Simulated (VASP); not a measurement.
# AgI (F-43m) in VASP: a series of runs

The runs below take AgI through single point, with PBE, PBEsol, r2SCAN+D4, r2SCAN.

Everything below comes from runs of VASP 6.6.1. Logs are shortened: lines on timing, memory, paths and dates and some standing lists are left out, and cuts for length are marked.

### Step 1. The cell of the first run

It takes space group F-43m (No. 216, cubic). Conventional cell: a = 6.564 Å, b = 6.564 Å, c = 6.564 Å, α = 90.00°, β = 90.00°, γ = 90.00°. Within 3.7 Å of Ag (site symmetry -43m) lie 4 I at 2.84 Å. Within 3.7 Å of I (site symmetry -43m) lie 4 Ag at 2.84 Å.

### Step 2. Single point, PBE, collinear spin, zero start

Contents of INCAR:

```
SYSTEM = AgI
ALGO = Normal ; EDIFF = 1E-6
ENCUT = 500 ; GGA = PE
GGA_COMPAT = .False. ; ISIF = 2
ISMEAR = 0 ; ISPIN = 2
LASPH = .True. ; LCHARG = .False.
LMAXMIX = 4 ; LORBIT = 11
LREAL = .False. ; LWAVE = .False.
MAGMOM = 0 0 ; NBANDS = 20
NELM = 200 ; PREC = Accurate
SIGMA = 0.1
```

Contents of KPOINTS:

```
k-points
0
Gamma
  4 4 4
  0 0 0
```

Contents of POSCAR:

```
AgI
1.0
    0.0000000000      3.2820957782      3.2820957782
    3.2820957782      0.0000000000      3.2820957782
    3.2820957782      3.2820957782      0.0000000000
Ag I
1 1
Direct
    0.0000000000      0.0000000000      0.0000000000
    0.7500000000      0.7500000000      0.7500000000
```

Potentials or basis: VASP PAW PBE potentials, release 64 (Ag, I).

On the command line:

```
$ cat potpaw_PBE.64/Ag/POTCAR potpaw_PBE.64/I/POTCAR > POTCAR
$ mpirun -np 1 vasp_std > vasp.out
```

OUTCAR:

```text
SYSTEM = AgI
   EDIFF = 1E-6
   ENCUT = 500
   GGA = PE
   ISIF = 2
   ISMEAR = 0
   ISPIN = 2
   LASPH = .True.
   LORBIT = 11
   LREAL = .False.
   NELM = 200
   PREC = Accurate

 ion  position               nearest neighbor table
   1  0.000  0.000  0.000-   2 2.84   2 2.84   2 2.84   2 2.84
   2  0.750  0.750  0.750-   1 2.84   1 2.84   1 2.84   1 2.84

  LATTYP: Found a face centered cubic cell.
 ALAT       =     6.5641915564

  Lattice vectors:

 A1 = (   0.0000000000,   3.2820957782,   3.2820957782)
 A2 = (   3.2820957782,   0.0000000000,   3.2820957782)
 A3 = (   3.2820957782,   3.2820957782,   0.0000000000)

Analysis of symmetry for initial positions (statically):
=====================================================================
 Subroutine PRICEL returns:
 Original cell was already a primitive cell.

 Routine SETGRP: Setting up the symmetry group for a
 face centered cubic supercell.

 Subroutine GETGRP returns: Found 24 space group operations
 (whereof 24 operations were pure point group operations)
 out of a pool of 48 trial point group operations.

The static configuration has the point symmetry T_d .

Analysis of symmetry for dynamics (positions and initial velocities):
=====================================================================
 Subroutine PRICEL returns:
 Original cell was already a primitive cell.

 Routine SETGRP: Setting up the symmetry group for a
 face centered cubic supercell.

 Subroutine GETGRP returns: Found 24 space group operations
 (whereof 24 operations were pure point group operations)
 out of a pool of 48 trial point group operations.

The dynamic configuration has the point symmetry T_d .

Analysis of structural, dynamic, and magnetic symmetry:
=====================================================================
 Subroutine PRICEL returns:
 Original cell was already a primitive cell.

 Routine SETGRP: Setting up the symmetry group for a
 face centered cubic supercell.

 Subroutine GETGRP returns: Found 24 space group operations
 (whereof 24 operations were pure point group operations)
 out of a pool of 48 trial point group operations.

The overall configuration has the point symmetry T_d .

 Subroutine INISYM returns: Found 24 space group operations
 (whereof 24 operations are pure point group operations),
 and found     1 'primitive' translations

----------------------------------------------------------------------------------------

                                     Primitive cell

  volume of cell :      70.7105

  direct lattice vectors                    reciprocal lattice vectors
     0.000000000  3.282095778  3.282095778    -0.152341685  0.152341685  0.152341685
     3.282095778  0.000000000  3.282095778     0.152341685 -0.152341685  0.152341685
     3.282095778  3.282095778  0.000000000     0.152341685  0.152341685 -0.152341685

  length of vectors
     4.641584363  4.641584363  4.641584363     0.263863538  0.263863538  0.263863538

  position of ions in fractional coordinates (direct lattice)
     0.000000000  0.000000000  0.000000000
     0.750000000  0.750000000  0.750000000

  ion indices of the primitive-cell ions
   primitive index   ion index
                 1           1
                 2           2

----------------------------------------------------------------------------------------

 KPOINTS: k-points

Automatic generation of k-mesh.
 Grid dimensions read from file:
 generate k-points for:    4    4    4

 Generating k-lattice:

  Cartesian coordinates                     Fractional coordinates (reciprocal lattice)
    -0.038085421  0.038085421  0.038085421     0.250000000  0.000000000  0.000000000
     0.038085421 -0.038085421  0.038085421     0.000000000  0.250000000  0.000000000
     0.038085421  0.038085421 -0.038085421     0.000000000  0.000000000  0.250000000

  Length of vectors
     0.065965884  0.065965884  0.065965884

  Shift w.r.t. Gamma in fractional coordinates (k-lattice)
     0.000000000  0.000000000  0.000000000

 Subroutine IBZKPT returns following result:
 ===========================================

 Found      8 irreducible k-points:

 Following reciprocal coordinates:
            Coordinates               Weight
  0.000000  0.000000  0.000000      1.000000
  0.250000  0.000000  0.000000      8.000000
  0.500000  0.000000  0.000000      4.000000
  0.250000  0.250000  0.000000      6.000000
  0.500000  0.250000  0.000000     24.000000
 -0.250000  0.250000  0.000000     12.000000
  0.500000  0.500000  0.000000      3.000000
 -0.250000  0.500000  0.250000      6.000000
   k-points           NKPTS =      8   k-points in BZ     NKDIM =      8   number of bands    NBANDS=     20
   number of dos      NEDOS =    301   number of ions     NIONS =      2
   total plane-waves  NPLWV =  46656
   dimension x,y,z NGX =    36 NGY =   36 NGZ =   36
   dimension x,y,z NGXF=    72 NGYF=   72 NGZF=   72
   ions per type =               1   1
   NGX,Y,Z   is equivalent  to a cutoff of  12.89, 12.89, 12.89 a.u.
   NGXF,Y,Z  is equivalent  to a cutoff of  25.79, 25.79, 25.79 a.u.
 SYSTEM =  AgI
   PREC   = accura    normal or accurate (medium, high low for compatibility)
   ISTART =      0    job   : 0-new  1-cont  2-samecut
   ICHARG =      2    charge: 1-file 2-atom 10-const
   ISPIN  =      2    spin polarized calculation?
   LNONCOLLINEAR =      F non collinear calculations
   LSORBIT =      F    spin-orbit coupling
   LASPH  =      T    aspherical Exc in radial PAW
   ENCUT  =  500.0 eV  36.75 Ry    6.06 a.u.   8.46  8.46  8.46*2*pi/ulx,y,z
   NELM   =    200;   NELMIN=  2; NELMDL= -5     # of ELM steps
   EDIFF  = 0.1E-05   stopping-criterion for ELM
   LREAL  =      F    real-space projection
   EDIFFG = 0.1E-04   stopping-criterion for IOM
   NSW    =      0    number of steps for IOM
   IBRION =     -1    ionic relax: 0-MD 1-quasi-New 2-CG
   NFREE  =      0    steps in history (QN), initial steepest desc. (CG)
   ISIF   =      2    stress and relaxation
   ISYM   =      2    0-nonsym 1-usesym 2-fastsym
   POTIM  = 0.5000    time-step for ionic-motion
   TEBEG  =    0.0;   TEEND  =   0.0 temperature during run
   PSTRESS=    0.0 pullay stress
   NELECT =      18.0000    total number of electrons
   NUPDOWN=      -1.0000    fix difference up-down
   EMIN   =  10.00;   EMAX   =-10.00  energy-range for DOS
   EFERMI =   0.00;   METHOD = LEGACY
   ISMEAR =     0;   SIGMA  =   0.10  broadening in eV -4-tet -1-fermi 0-gaus
   EFERMI_NEDOS =   21; number of points for ismear=-14 and -15
   IALGO  =     38    algorithm
   IMIX   =      4    mixing-type and parameters
     AMIX     =   0.40;   BMIX     =  1.00
     AMIX_MAG =   1.60;   BMIX_MAG =  1.00
  volume/ion in A,a.u.               =      35.36       238.59
  Fermi-wavevector in a.u.,A,eV,Ry     =   1.037539  1.960664 14.646496  1.076487
  Thomas-Fermi vector in A             =   2.171981
   LORBIT       =     11    0 simple, 1 ext, 2 COOP (PROOUT), +10 PAW based schemes
   GGA     = PE    functional components
   LHFCALC =     F    Hartree Fock is set to
   AEXX    =    0.0000 exact exchange contribution
   IVDW    =     0    specifies the selected vdW correction
   LEPSILON=     F    determine dielectric tensor
   LRPA    =     F    only Hartree local field effects (RPA)
 spin polarized calculation
 Gauss-broadening in eV      SIGMA  =   0.10
  energy-cutoff  :      500.00
  volume of cell :       70.71
 maximum number of plane-waves:      1812
 NGX is ok and might be reduce to    36

 number of electron      18.0000001 magnetization      -0.0000000

 number of electron      18.0000001 magnetization       0.0000000

 Free energy of the ion-electron system (eV)
  ---------------------------------------------------
  ext. energy  EPLUGINS =         0.00000000
  ---------------------------------------------------
  free energy    TOTEN  =        -4.77040079 eV

  energy without entropy =       -4.77040079  energy(sigma->0) =       -4.77040079

 E-fermi :   3.2831     XC(G=0):  -8.2762

 val. band max:        2.7893695193   @ k =   0.0000   0.0000   0.0000
 cond. band min:       4.1285725404   @ k =   0.0000   0.0000   0.0000
 fundamental gap:      1.3392030211
 Fermi energy:         3.2830926219

 spin component 1

 k-point     1 :       0.0000    0.0000    0.0000
  band No.  band energies     occupation
      1      -9.8363      1.00000
      2      -1.2444      1.00000
      3      -1.2444      1.00000
      4      -1.2444      1.00000
      5      -0.1542      1.00000
      6      -0.1542      1.00000
[... 12 lines left out ...]
     19      13.8554      0.00000
     20      16.1366      0.00000
[... 139 lines left out ...]
 k-point     8 :      -0.2500    0.5000    0.2500
  band No.  band energies     occupation
      1      -9.4824      1.00000
      2      -1.1708      1.00000
      3      -0.9683      1.00000
      4      -0.7686      1.00000
      5      -0.2129      1.00000
      6       0.0621      1.00000
[... 12 lines left out ...]
     19      18.3942      0.00000
     20      18.5382      0.00000
 Fermi energy:         3.2830926219

 spin component 2

 k-point     1 :       0.0000    0.0000    0.0000
  band No.  band energies     occupation
      1      -9.8363      1.00000
      2      -1.2444      1.00000
      3      -1.2444      1.00000
      4      -1.2444      1.00000
      5      -0.1542      1.00000
      6      -0.1542      1.00000
[... 12 lines left out ...]
     19      13.8554      0.00000
     20      16.1366      0.00000
[... 139 lines left out ...]
 k-point     8 :      -0.2500    0.5000    0.2500
  band No.  band energies     occupation
      1      -9.4824      1.00000
      2      -1.1708      1.00000
      3      -0.9683      1.00000
      4      -0.7686      1.00000
      5      -0.2129      1.00000
      6       0.0621      1.00000
[... 12 lines left out ...]
     19      18.3941      0.00000
     20      18.5376      0.00000

------------------------ aborting loop because EDIFF is reached ----------------------------------------

  FORCE on cell =-STRESS in cart. coord.  units (eV):
  Direction    XX          YY          ZZ          XY          YZ          ZX
  --------------------------------------------------------------------------------------
  -------------------------------------------------------------------------------------
  Total        0.3981262      0.3981262      0.3981262     -0.0000000      0.0000000      0.0000000
  in kB        9.0208533      9.0208533      9.0208533     -0.0000000      0.0000000      0.0000000
  external PRESSURE =       9.0208533 kB  Pullay stress =       0.0000000 kB

 VOLUME and BASIS-vectors are now :
 -----------------------------------------------------------------------------
  energy-cutoff  :      500.00
  volume of cell :       70.71
      direct lattice vectors                 reciprocal lattice vectors
     0.000000000  3.282095778  3.282095778    -0.152341685  0.152341685  0.152341685
     3.282095778  0.000000000  3.282095778     0.152341685 -0.152341685  0.152341685
     3.282095778  3.282095778  0.000000000     0.152341685  0.152341685 -0.152341685

 POSITION                                       TOTAL-FORCE (eV/Angst)
 -----------------------------------------------------------------------------------
      0.00000      0.00000      0.00000        -0.000000     -0.000000     -0.000000
      4.92314      4.92314      4.92314         0.000000      0.000000      0.000000
 -----------------------------------------------------------------------------------
    total drift:                                0.000000      0.000000      0.000000

  FREE ENERGIE OF THE ION-ELECTRON SYSTEM (eV)
  ---------------------------------------------------
  free  energy   TOTEN  =        -4.7704007922 eV

  energy  without entropy=       -4.7704007922  energy(sigma->0) =       -4.77040079

 total charge

# of ion       s       p       d       tot
------------------------------------------
    1        0.293   0.209   9.301   9.803
    2        1.497   2.761   0.031   4.289
--------------------------------------------------
tot          1.790   2.970   9.332  14.092

 magnetization (x)

# of ion       s       p       d       tot
------------------------------------------
    1        0.000   0.000  -0.000   0.000
    2        0.000  -0.000  -0.000   0.000
--------------------------------------------------
tot          0.000   0.000  -0.000   0.000
```

Wall time 26 s (1 thread of AMD EPYC 7R13 (Zen 3), shared host); peak memory 0.21 GiB.

Results:

```yaml
Free_energy: -4.7704 eV
Pressure: 0.9 GPa
Band_gap_on_the_k_mesh: 1.34 eV
Net_moment: 0.00 μB per cell
Valence_electrons_inside_the_program's_atomic_spheres: Ag 9.80; I 4.29
```

Caveat: spin-orbit coupling is left out, which moves the levels of the heavy elements.

### Step 3. Single point, PBE, collinear spin, zero start

Contents of INCAR:

```
ALGO     = Normal         # electronic algorithm
EDIFF    = 1E-6           # SCF threshold, eV
ENCUT    = 500            # plane-wave cutoff, eV
GGA      = PE             # functional
GGA_COMPAT= False        
ISIF     = 2              # what is computed and relaxed
ISMEAR   = 0              # smearing method
ISPIN    = 2              # spin polarisation
LASPH    = True           # aspherical terms in the spheres
LCHARG   = False          # write CHGCAR
LMAXMIX  = 4              # l up to which the mixer works
LORBIT   = 11             # projections on sites
LREAL    = False          # projectors in reciprocal space
LWAVE    = False          # write WAVECAR
MAGMOM   = 0 0            # initial moments
NBANDS   = 20             # bands
NELM     = 200            # most SCF steps
PREC     = Accurate       # precision mode
SIGMA    = 0.1            # smearing width, eV
```

Contents of KPOINTS:

```
k-points
0
Gamma
  4 4 4
```

POSCAR is that of step 2.

Potentials or basis: VASP PAW PBE potentials, release 64 (Ag, I).

On the command line:

```
$ cat potpaw_PBE.64/Ag/POTCAR potpaw_PBE.64/I/POTCAR > POTCAR
$ mpirun -np 1 vasp_std > vasp.out
```

Run time: 25 s. Hardware: 1 thread of AMD EPYC 7R13 (Zen 3), shared host; peak memory 0.21 GiB.

The run converged. Its results:

```yaml
Free_energy: -4.7704 eV
Pressure: 0.9 GPa
Band_gap_on_the_k_mesh: 1.34 eV
Net_moment: 0.00 μB per cell
Valence_electrons_inside_the_program's_atomic_spheres: Ag 9.80; I 4.29
```

Levels at points of the mesh, in eV from the valence-band top:
Spin up:
| k point | band 5 | band 6 | band 7 | band 8 | band 9 | band 10 | band 11 | band 12 | band 13 | band 14 |
| --- | --- | --- | --- | --- | --- | --- | --- | --- | --- | --- |
| (0.00, 0.00, 0.00) | -2.94 | -2.94 | 0.00 | 0.00 | 0.00 | 1.34 | 5.80 | 5.80 | 5.80 | 8.90 |
| (0.50, 0.00, 0.00) | -2.92 | -2.92 | -2.81 | -0.68 | -0.68 | 2.77 | 6.27 | 6.27 | 7.16 | 9.19 |
| (0.50, 0.50, 0.00) | -2.86 | -2.83 | -2.49 | -1.68 | -1.68 | 3.70 | 3.85 | 8.40 | 9.53 | 9.53 |
Spin down:
| k point | band 7 | band 8 | band 9 | band 10 | band 11 | band 12 |
| --- | --- | --- | --- | --- | --- | --- |
| (0.00, 0.00, 0.00) | 0.00 | 0.00 | 0.00 | 1.34 | 5.80 | 5.80 |
| (0.50, 0.00, 0.00) | -2.81 | -0.68 | -0.68 | 2.77 | 6.27 | 6.27 |
| (0.50, 0.50, 0.00) | -2.49 | -1.68 | -1.68 | 3.70 | 3.85 | 8.40 |

Caveat: spin-orbit coupling is left out, which moves the levels of the heavy elements.

### Step 4. Single point, PBEsol

Contents of INCAR:

```
SYSTEM = AgI
PREC = Accurate
ENCUT = 500
EDIFF = 1E-6
ISMEAR = -1
SIGMA = 0.08617333262145177
LREAL = .False.
LASPH = .True.
NELM = 120
ALGO = Normal
ISIF = 2
LWAVE = .False.
LCHARG = .False.
GGA = PS
NBANDS = 16
GGA_COMPAT = .False.
```

Contents of KPOINTS:

```
regular mesh
0
Gamma
  6 6 6
  0 0 0
```

Contents of POSCAR:

```
AgI
1.0
    0.0000000000      3.2820957782      3.2820957782
    3.2820957782      0.0000000000      3.2820957782
    3.2820957782      3.2820957782      0.0000000000
Ag I
1 1
Direct
    0.2200000000      0.0780000000      0.1000000000
    0.9700000000      0.8280000000      0.8500000000
```

On the command line:

```
$ cat potpaw_PBE.64/Ag/POTCAR potpaw_PBE.64/I/POTCAR > POTCAR
$ mpirun -np 1 vasp_std > vasp.out
```

It took 20 s on 1 thread of AMD EPYC 7R13 (Zen 3), shared host; peak memory 0.18 GiB.

It converged, with:

* Free energy: -5.4346 eV
* Pressure: -1.6 GPa
* Band gap on the k mesh: 1.21 eV

Levels at points of the mesh, in eV from the valence-band top:
| k point | band 7 | band 8 | band 9 | band 10 | band 11 | band 12 |
| --- | --- | --- | --- | --- | --- | --- |
| (0.00, 0.00, 0.00) | 0.00 | 0.00 | 0.00 | 1.21 | 5.72 | 5.72 |
| (0.50, 0.00, 0.00) | -2.82 | -0.68 | -0.68 | 2.67 | 6.19 | 6.19 |
| (0.50, 0.50, 0.00) | -2.51 | -1.70 | -1.70 | 3.58 | 3.78 | 8.26 |

Caveat: the PAW data sets were made with another functional, which shifts forces and pressure a little; spin-orbit coupling is left out, which moves the levels of the heavy elements.

[end of part 1 of 2]
